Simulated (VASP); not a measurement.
ZnO:

```xyz
4
Lattice="3.2054 0.0000 0.0000 -1.6027 2.7760 0.0000 0.0000 0.0000 5.1354" Properties=species:S:1:pos:R:3 pbc="T T T"
Zn    1.6027    0.9253    0.0000
Zn    0.0000    1.8506    2.5677
O     0.0000    1.8506    4.5140
O     1.6027    0.9253    1.9464
```

Base run:

- Program: VASP 6.6.1
- Functional: PBEsol
- Dispersion: D3(BJ)
- Potentials or basis: VASP PAW PBE potentials, release 64 (Zn, O_h)
- Cutoff: 1340 eV
- k mesh: 9 × 9 × 5
- Occupations: fermi-dirac, width 0.05 eV
- Spin: no spin polarisation

Its results: band gap on the k mesh 0.75 eV; pressure 3.0 GPa; largest force 0.080 eV/Å.

Problem. The run is repeated on the same cell with these changes: functional from PBEsol to b88 exchange, pbe correlation; dispersion from D3(BJ) to none. What comes out?

Solution. Band gap on the k mesh 0.87 eV; pressure 12.1 GPa; largest force 0.087 eV/Å.

Several settings changed at once.

Caveats: the PAW data sets were made with another functional, which shifts forces and pressure a little; semilocal functionals underestimate gaps, and a narrow one can read as zero (at least some runs); the cell stands under pressure (at least some runs).

Of two timed runs behind this (inputs of 4 atoms), the shorter took 93 s of wall time and the longer 1.9 min, on one MPI rank of AMD EPYC 9R45 (Zen 5) or Intel Xeon 6975P-C (Granite Rapids). Of these: PBEsol+D3(BJ) single point, 1.9 min. Launch command: `mpirun -np 1 vasp_std > vasp.out`. The hosts were shared, so the times are rough.
